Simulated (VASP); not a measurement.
# Ta (Im-3m) in VASP: single point with PBE

Aim: the single point of Ta with PBE.

Everything below comes from runs of VASP 6.6.1. Logs are shortened: lines on timing, memory, paths and dates and some standing lists are left out, and cuts for length are marked.

### 1 The cell of the first run

Symmetry: Im-3m, No. 229, cubic system. Conventional cell: a = 3.319 Å, b = 3.319 Å, c = 3.319 Å, α = 90.00°, β = 90.00°, γ = 90.00°. Within 3.8 Å of Ta (site symmetry m-3m) lie 14 Ta at 2.87 to 3.32 Å.

### 2 Single point, PBE

INCAR reads:

```
SYSTEM = Ta
PREC     = Accurate       ! precision mode
ENCUT    = 500            ! plane-wave cutoff, eV
EDIFF    = 1E-6           ! SCF threshold, eV
ISMEAR   = 0              ! smearing method
SIGMA    = 0.1            ! smearing width, eV
LREAL    = .False.        ! projectors in reciprocal space
LASPH    = .True.         ! aspherical terms in the spheres
NELM     = 120            ! most SCF steps
ALGO     = Normal         ! electronic algorithm
ISIF     = 2              ! what is computed and relaxed
LWAVE    = .False.        ! write WAVECAR
LCHARG   = .False.        ! write CHGCAR
GGA      = PE             ! functional
NBANDS   = 12             ! bands
GGA_COMPAT= .False.
```

KPOINTS reads:

```
Automatic mesh
0
Gamma
  18 18 18
  0 0 0
```

POSCAR reads:

```
Ta
1.0
   -1.6593946221      1.6593946221      1.6593946221
    1.6593946221     -1.6593946221      1.6593946221
    1.6593946221      1.6593946221     -1.6593946221
Ta
1
Direct
    0.0000000000      0.0000000000      0.0000000000
```

Potentials or basis: VASP PAW PBE potentials, release 64 (Ta_pv).

Started as:

```
cat potpaw_PBE.64/Ta_pv/POTCAR > POTCAR
mpirun -np 1 vasp_std > vasp.out
```

OUTCAR:

```text
SYSTEM = Ta
   PREC = Accurate
   ENCUT = 500
   EDIFF = 1E-6
   ISMEAR = 0
   LREAL = .False.
   LASPH = .True.
   NELM = 120
   ISIF = 2
   GGA = PE

 ion  position               nearest neighbor table
   1  0.000  0.000  0.000-

  LATTYP: Found a body centered cubic cell.
 ALAT       =     3.3187892442

  Lattice vectors:

 A1 = (  -1.6593946221,   1.6593946221,   1.6593946221)
 A2 = (   1.6593946221,  -1.6593946221,   1.6593946221)
 A3 = (   1.6593946221,   1.6593946221,  -1.6593946221)

Analysis of symmetry for initial positions (statically):
=====================================================================
 Subroutine PRICEL returns:
 Original cell was already a primitive cell.

 Routine SETGRP: Setting up the symmetry group for a
 body centered cubic supercell.

 Subroutine GETGRP returns: Found 48 space group operations
 (whereof 48 operations were pure point group operations)
 out of a pool of 48 trial point group operations.

The static configuration has the point symmetry O_h .

Analysis of symmetry for dynamics (positions and initial velocities):
=====================================================================
 Subroutine PRICEL returns:
 Original cell was already a primitive cell.

 Routine SETGRP: Setting up the symmetry group for a
 body centered cubic supercell.

 Subroutine GETGRP returns: Found 48 space group operations
 (whereof 48 operations were pure point group operations)
 out of a pool of 48 trial point group operations.

The dynamic configuration has the point symmetry O_h .

 Subroutine INISYM returns: Found 48 space group operations
 (whereof 48 operations are pure point group operations),
 and found     1 'primitive' translations

----------------------------------------------------------------------------------------

                                     Primitive cell

  volume of cell :      18.2772

  direct lattice vectors                    reciprocal lattice vectors
    -1.659394622  1.659394622  1.659394622     0.000000000  0.301314704  0.301314704
     1.659394622 -1.659394622  1.659394622     0.301314704  0.000000000  0.301314704
     1.659394622  1.659394622 -1.659394622     0.301314704  0.301314704  0.000000000

  length of vectors
     2.874155795  2.874155795  2.874155795     0.426123341  0.426123341  0.426123341

  position of ions in fractional coordinates (direct lattice)
     0.000000000  0.000000000  0.000000000

  ion indices of the primitive-cell ions
   primitive index   ion index
                 1           1

----------------------------------------------------------------------------------------

 KPOINTS: Automatic mesh

Automatic generation of k-mesh.
 Grid dimensions read from file:
 generate k-points for:   18   18   18

 Generating k-lattice:

  Cartesian coordinates                     Fractional coordinates (reciprocal lattice)
     0.000000000  0.016739706  0.016739706     0.055555556  0.000000000  0.000000000
     0.016739706  0.000000000  0.016739706     0.000000000  0.055555556  0.000000000
     0.016739706  0.016739706  0.000000000     0.000000000  0.000000000  0.055555556

  Length of vectors
     0.023673519  0.023673519  0.023673519

  Shift w.r.t. Gamma in fractional coordinates (k-lattice)
     0.000000000  0.000000000  0.000000000

 Subroutine IBZKPT returns following result:
 ===========================================

 Found    195 irreducible k-points:

 Following reciprocal coordinates:
            Coordinates               Weight
  0.000000  0.000000  0.000000      1.000000
  0.055556  0.000000  0.000000     12.000000
  0.111111  0.000000  0.000000     12.000000
  0.166667  0.000000  0.000000     12.000000
  0.222222  0.000000  0.000000     12.000000
  0.277778  0.000000  0.000000     12.000000
[... 16 lines left out ...]
  0.333333  0.111111 -0.000000     48.000000
  0.388889  0.111111  0.000000     48.000000
 [... further k-points ...]
   k-points           NKPTS =    195   k-points in BZ     NKDIM =    195   number of bands    NBANDS=     12
   number of dos      NEDOS =    301   number of ions     NIONS =      1
   total plane-waves  NPLWV =  13824
   dimension x,y,z NGX =    24 NGY =   24 NGZ =   24
   dimension x,y,z NGXF=    48 NGYF=   48 NGZF=   48
   ions per type =               1
   NGX,Y,Z   is equivalent  to a cutoff of  13.88, 13.88, 13.88 a.u.
   NGXF,Y,Z  is equivalent  to a cutoff of  27.76, 27.76, 27.76 a.u.
 SYSTEM =  Ta
   PREC   = accura    normal or accurate (medium, high low for compatibility)
   ISTART =      0    job   : 0-new  1-cont  2-samecut
   ICHARG =      2    charge: 1-file 2-atom 10-const
   ISPIN  =      1    spin polarized calculation?
   LNONCOLLINEAR =      F non collinear calculations
   LSORBIT =      F    spin-orbit coupling
   LASPH  =      T    aspherical Exc in radial PAW
   ENCUT  =  500.0 eV  36.75 Ry    6.06 a.u.   5.24  5.24  5.24*2*pi/ulx,y,z
   NELM   =    120;   NELMIN=  2; NELMDL= -5     # of ELM steps
   EDIFF  = 0.1E-05   stopping-criterion for ELM
   LREAL  =      F    real-space projection
   EDIFFG = 0.1E-04   stopping-criterion for IOM
   NSW    =      0    number of steps for IOM
   IBRION =     -1    ionic relax: 0-MD 1-quasi-New 2-CG
   NFREE  =      0    steps in history (QN), initial steepest desc. (CG)
   ISIF   =      2    stress and relaxation
   ISYM   =      2    0-nonsym 1-usesym 2-fastsym
   POTIM  = 0.5000    time-step for ionic-motion
   TEBEG  =    0.0;   TEEND  =   0.0 temperature during run
   PSTRESS=    0.0 pullay stress
   NELECT =      11.0000    total number of electrons
   NUPDOWN=      -1.0000    fix difference up-down
   EMIN   =  10.00;   EMAX   =-10.00  energy-range for DOS
   EFERMI =   0.00;   METHOD = LEGACY
   ISMEAR =     0;   SIGMA  =   0.10  broadening in eV -4-tet -1-fermi 0-gaus
   EFERMI_NEDOS =   21; number of points for ismear=-14 and -15
   IALGO  =     38    algorithm
   IMIX   =      4    mixing-type and parameters
     AMIX     =   0.40;   BMIX     =  1.00
     AMIX_MAG =   1.60;   BMIX_MAG =  1.00
  volume/ion in A,a.u.               =      18.28       123.34
  Fermi-wavevector in a.u.,A,eV,Ry     =   1.382195  2.611970 25.993435  1.910464
  Thomas-Fermi vector in A             =   2.506909
   LORBIT       =      0    0 simple, 1 ext, 2 COOP (PROOUT), +10 PAW based schemes
   GGA     = PE    functional components
   LHFCALC =     F    Hartree Fock is set to
   AEXX    =    0.0000 exact exchange contribution
   IVDW    =     0    specifies the selected vdW correction
   LEPSILON=     F    determine dielectric tensor
   LRPA    =     F    only Hartree local field effects (RPA)
 non-spin polarized calculation
 Gauss-broadening in eV      SIGMA  =   0.10
  energy-cutoff  :      500.00
  volume of cell :       18.28
 maximum number of plane-waves:       478
 NGX is ok and might be reduce to    24

 number of electron      11.0000001 magnetization

 Free energy of the ion-electron system (eV)
  ---------------------------------------------------
  ext. energy  EPLUGINS =         0.00000000
  ---------------------------------------------------
  free energy    TOTEN  =       -11.81619703 eV

  energy without entropy =      -11.81011027  energy(sigma->0) =      -11.81315365

 E-fermi :   5.3783     XC(G=0): -12.5433

 val. band max:        5.3574297904   @ k =   0.1111   0.1111   0.0000
 cond. band min:       5.3808115585   @ k =   0.3333   0.1667   0.0556
 fundamental gap:      0.0233817680
 Fermi energy:         5.3783314473

 k-point     1 :       0.0000    0.0000    0.0000
  band No.  band energies     occupation
      1     -27.7604      2.00000
      2     -27.7604      2.00000
      3     -27.7604      2.00000
      4      -2.4917      2.00000
      5       6.1033      0.00000
      6       6.1033      0.00000
      7       6.1033      0.00000
      8       9.3247      0.00000
      9       9.3247      0.00000
     10      20.0168      0.00000
     11      20.3098      0.00000
     12      20.3098      0.00000

 k-point     2 :       0.0556    0.0000    0.0000
  band No.  band energies     occupation
      1     -27.7971      2.00000
      2     -27.7717      2.00000
      3     -27.7606      2.00000
      4      -2.3557      2.00000
      5       6.0146      0.00000
      6       6.0784      0.00000
      7       6.2360      0.00000
      8       9.1792      0.00000
      9       9.3248      0.00000
     10      20.0170      0.00000
     11      20.4327      0.00000
     12      20.5486      0.00000

 k-point     3 :       0.1111    0.0000    0.0000
  band No.  band energies     occupation
      1     -27.9015      2.00000
      2     -27.8042      2.00000
      3     -27.7612      2.00000
      4      -1.9615      2.00000
      5       5.7703      0.00000
      6       5.9730      0.00000
      7       6.6301      0.00000
      8       8.8734      0.00000
      9       9.3328      0.00000
     10      20.0164      0.00000
     11      20.7403      0.00000
     12      21.2414      0.00000
[... 286 lines left out ...]
 k-point    23 :       0.3333    0.1111   -0.0000
  band No.  band energies     occupation
      1     -28.7331      2.00000
      2     -28.1150      2.00000
      3     -27.8148      2.00000
      4       1.3604      2.00000
      5       4.1173      2.00000
      6       5.4185      0.56972
      7       9.0056      0.00000
      8      10.1567      0.00000
      9      12.1431      0.00000
     10      17.6328      0.00000
     11      18.9866      0.00000
     12      20.0268      0.00000

 k-point    24 :       0.3889    0.1111    0.0000
  band No.  band energies     occupation
      1     -28.8093      2.00000
      2     -28.1529      2.00000
      3     -27.8160      2.00000
      4       1.4396      2.00000
      5       3.9856      2.00000
      6       5.9850      0.00000
      7       9.0705      0.00000
      8      10.3379      0.00000
      9      13.1246      0.00000
     10      16.6526      0.00000
     11      18.2652      0.00000
     12      20.0240      0.00000

 [... further k-points ...]

------------------------ aborting loop because EDIFF is reached ----------------------------------------

  FORCE on cell =-STRESS in cart. coord.  units (eV):
  Direction    XX          YY          ZZ          XY          YZ          ZX
  --------------------------------------------------------------------------------------
  -------------------------------------------------------------------------------------
  Total        0.0104769      0.0104769      0.0104769     -0.0000000     -0.0000000     -0.0000000
  in kB        0.9184020      0.9184020      0.9184020     -0.0000000     -0.0000000     -0.0000000
  external PRESSURE =       0.9184020 kB  Pullay stress =       0.0000000 kB

 VOLUME and BASIS-vectors are now :
 -----------------------------------------------------------------------------
  energy-cutoff  :      500.00
  volume of cell :       18.28
      direct lattice vectors                 reciprocal lattice vectors
    -1.659394622  1.659394622  1.659394622     0.000000000  0.301314704  0.301314704
     1.659394622 -1.659394622  1.659394622     0.301314704  0.000000000  0.301314704
     1.659394622  1.659394622 -1.659394622     0.301314704  0.301314704  0.000000000

 POSITION                                       TOTAL-FORCE (eV/Angst)
 -----------------------------------------------------------------------------------
      0.00000      0.00000      0.00000        -0.000000      0.000000     -0.000000
 -----------------------------------------------------------------------------------
    total drift:                                0.000000      0.000000     -0.000000

  FREE ENERGIE OF THE ION-ELECTRON SYSTEM (eV)
  ---------------------------------------------------
  free  energy   TOTEN  =       -11.8161970265 eV

  energy  without entropy=      -11.8101102712  energy(sigma->0) =      -11.81315365
```

Run time: 34 s. Hardware: 1 thread of Intel Xeon (Emerald Rapids), shared host; peak memory 0.17 GiB.

Results:

```
Free energy            : -11.8162 eV
Pressure               : 0.1 GPa
Band gap on the k mesh : zero (an odd number of electrons rules out a gap without spin polarisation)
```

Caveat: spin-orbit coupling is left out, which moves the levels of the heavy elements.

The gap in the log of VASP goes by the Fermi energy; the results here count the filled bands.